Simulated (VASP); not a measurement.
Write the native input for VASP 6.6.1 that does the following.

```
Task                   : molecular dynamics
Functional             : PBE
Potentials or basis    : VASP PAW PBE potentials, release 64 (B, P)
Cutoff                 : 360 eV
k mesh                 : 3 × 3 × 3
Occupations            : gaussian, width 0.01 eV
Spin                   : no spin polarisation
Dipole correction      : no
Further INCAR settings : PREC = Normal; ALGO = Normal; EDIFF = 1e-05; ISYM = 0; MAXMIX = 40; IBRION = 0; POTIM = 3.0; NSW = 15
```

The structure of BP lies in POSCAR:

```
BP
1.0
    0.0000000000      4.5380000000      4.5380000000
    4.5380000000      0.0000000000      4.5380000000
    2.2690000000      2.2690000000      0.0000000000
B P
4 4
Direct
    0.0000000000      0.0000000000      0.0000000000
    0.0000000000      0.5000000000      0.0000000000
    0.5000000000      0.0000000000      0.0000000000
    0.5000000000      0.5000000000      0.0000000000
    0.1250000000      0.1250000000      0.2500000000
    0.1250000000      0.6250000000      0.2500000000
    0.6250000000      0.1250000000      0.2500000000
    0.6250000000      0.6250000000      0.2500000000
```

The input as run:

INCAR

```
ALGO = Normal ; ANDERSEN_PROB = 0.0
EDIFF = 1E-5 ; ENCUT = 360
GGA = PE ; GGA_COMPAT = False
IBRION = 0 ; ISIF = 2
ISMEAR = 0 ; ISYM = 0
LASPH = True ; LCHARG = False
LREAL = False ; LWAVE = False
MAXMIX = 40 ; MDALGO = 1
NELM = 120 ; NELMIN = 4
NSW = 15 ; POTIM = 3.0
PREC = Normal ; RANDOM_SEED = 572 0 0
SIGMA = 0.01 ; TEBEG = 300.0
TEEND = 300.0
```

KPOINTS

```
k-points
0
Gamma
  3 3 3
```

Potentials or basis: VASP PAW PBE potentials, release 64 (B, P).

Launch:

```sh
$ cat potpaw_PBE.64/B/POTCAR potpaw_PBE.64/P/POTCAR > POTCAR
$ mpirun -np 1 vasp_std > vasp.out
```

Wall time 2.4 min on 1 thread of AMD EPYC 7571, on a shared host, peak memory 0.14 GiB.
